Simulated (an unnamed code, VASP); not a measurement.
## One calculation of ScTa2N3, two programs

File INCAR:

```
SYSTEM = ScTa2N3
PREC = Accurate
ENCUT = 600
EDIFF = 1E-7
ISMEAR = 0
SIGMA = 0.1
LREAL = .False.
LASPH = .True.
NELM = 60
ALGO = Normal
ISIF = 3
LWAVE = .False.
LCHARG = .False.
GGA = PE
IBRION = 2
NSW = 90
EDIFFG = -0.04
```

File KPOINTS:

```
regular mesh
0
Gamma
  6 6 4
  0 0 0
```

File POSCAR:

```
ScTa2N3
1.0
    4.0230782600      0.0000000000      0.0000000000
   -2.0115391300      3.4840879700      0.0000000000
    0.0000000000      0.0000000000      6.3996789400
Sc Ta N
1 2 3
Direct
    0.0000000000      0.0000000000      0.0000000000
    0.6666666700      0.3333333300      0.7472822100
    0.3333333300      0.6666666700      0.2527177900
    0.6666666700      0.3333333300      0.3520774200
    0.3333333300      0.6666666700      0.6479225800
    0.0000000000      0.0000000000      0.5000000000
```

Input for the unnamed code:

```yaml
crystal:
  lattice:
    - [4.02307826, 0.0, 0.0]
    - [-2.01153913, 3.48408797, 0.0]
    - [0.0, 0.0, 6.39967894]
  atoms:
    - { symbol: Sc, position: [0.0, 0.0, 0.0] }
    - { symbol: Ta, position: [0.66666667, 0.33333333, 0.74728221] }
    - { symbol: Ta, position: [0.33333333, 0.66666667, 0.25271779] }
    - { symbol: "N", position: [0.66666667, 0.33333333, 0.35207742] }
    - { symbol: "N", position: [0.33333333, 0.66666667, 0.64792258] }
    - { symbol: "N", position: [0.0, 0.0, 0.5] }
basis:
  ecutwfc: 420
kpoints:
  mp_grid: { grid: [6, 6, 4] }
hamiltonian:
  xc: pbe
scf:
  occupations: { method: gaussian, width: 0.1 }
  lower_state_search: "off"
output:
  forces: true
  stress: true
  eigenvalues: true
relax:
  adjacent_minimum: "off"
  f_tol: 0.04
  max_steps: 70
  cell: { stress_tol: 0.4 }
```

Change from the starting cell: species swapped into the Li3SmSb2 type (P-3m1, No. 164).

Alike in both runs: task relaxation of cell and atoms; functional PBE; k mesh 6 × 6 × 4; occupations gaussian, width 0.1 eV; no spin polarisation.

```csv
,VASP,unnamed code
version,VASP 6.6.1,unnamed code
potentials or method,"VASP PAW PBE potentials, release 64 (Sc_sv, Ta_pv, N), cutoff 600 eV","scalar-relativistic, plane waves, PAW"
valence electrons in the cell,48,52
```

|  | VASP | unnamed code | unnamed code less VASP |
| --- | --- | --- | --- |
| gap on the k mesh at the Fermi level, each at its own relaxed structure (eV) | none | none | - |
| relaxed volume (Å³/atom) | 10.95 | 10.92 | -0.033 |
| relaxed cell length with the largest relative difference (Å) | 3.143 | 3.137 | -0.0054 |

A gap of «none» marks a metal or a gap that the smearing closes. VASP's potentials hold 48 valence electrons a cell and the unnamed code's 52, so a difference there can come from the potentials and not from the codes.

Neither program's run includes spin-orbit coupling. Noted on VASP's run: the volume moved by over 15 %.

How long it took:

|  | unnamed code | VASP |
| --- | --- | --- |
| wall time | 196 s | not given |
| run on | 1 thread | 1 core |
| processor | Intel Xeon at 2.5 GHz (Skylake/Cascade Lake) | Intel Xeon 6975P-C (Granite Rapids) |
| launch command | `dft run input.yaml --threads 1 --pin off --max-ram 2560MiB --backend cpu --events-out ev --progress --plain --runs-dir out` | `mpirun -np 1 vasp_std > vasp.out` |

Each time is that of a single run on a shared host, so it is rough. The unnamed code's time covers its whole relaxation, of 21 steps. The unnamed code was a development build. These times show the scale of the cost.
